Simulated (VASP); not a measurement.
TiTeS, 3 atoms in the cell. Symmetry: P3m1, No. 156, trigonal system. Conventional cell: a = 3.604 Å, b = 3.604 Å, c = 6.526 Å, α = 90.00°, β = 90.00°, γ = 120.00°. Ti (site symmetry 3m) has 3 S at 2.41 Å and 3 Te at 2.80 Å within 3.2 Å. Within 3.8 Å of Te (site symmetry 3m) lie 3 Ti at 2.80 Å and 6 Te at 3.60 Å and 3 S at 3.72 Å. S (site symmetry 3m) has 3 Ti at 2.41 Å within 3.2 Å. 

```yaml
Program: VASP 6.6.1
Task: single point
Functional: r2SCAN
Potentials_or_basis: VASP PAW PBE potentials, release 64 (Ti_sv, Te, S)
Cutoff: 550 eV
k_mesh: 6 × 6 × 4
Occupations: fermi-dirac, width 0.05 eV
Spin: no spin polarisation
Dipole_correction: no
Further_INCAR_settings: ALGO = Normal; EDIFF = 1e-06; NBANDS = 19
```

Potentials or basis: VASP PAW PBE potentials, release 64 (Ti_sv, Te, S).

Run with:

```console
$ cat potpaw_PBE.64/Ti_sv/POTCAR potpaw_PBE.64/Te/POTCAR potpaw_PBE.64/S/POTCAR > POTCAR
$ cp INCAR.step1 INCAR
$ mpirun -np 1 vasp_std > vasp.out
$ cp INCAR.step2 INCAR
$ mpirun -np 1 vasp_std > vasp.out
```

Hardware: 1 thread of Intel Xeon 8481C, on a shared host.

Q: Estimate the wall time of this run.

A: Run time: 2.1 min on 1 thread of Intel Xeon 8481C, with other jobs on the host, peak memory 0.22 GiB. Counts: k points 24.
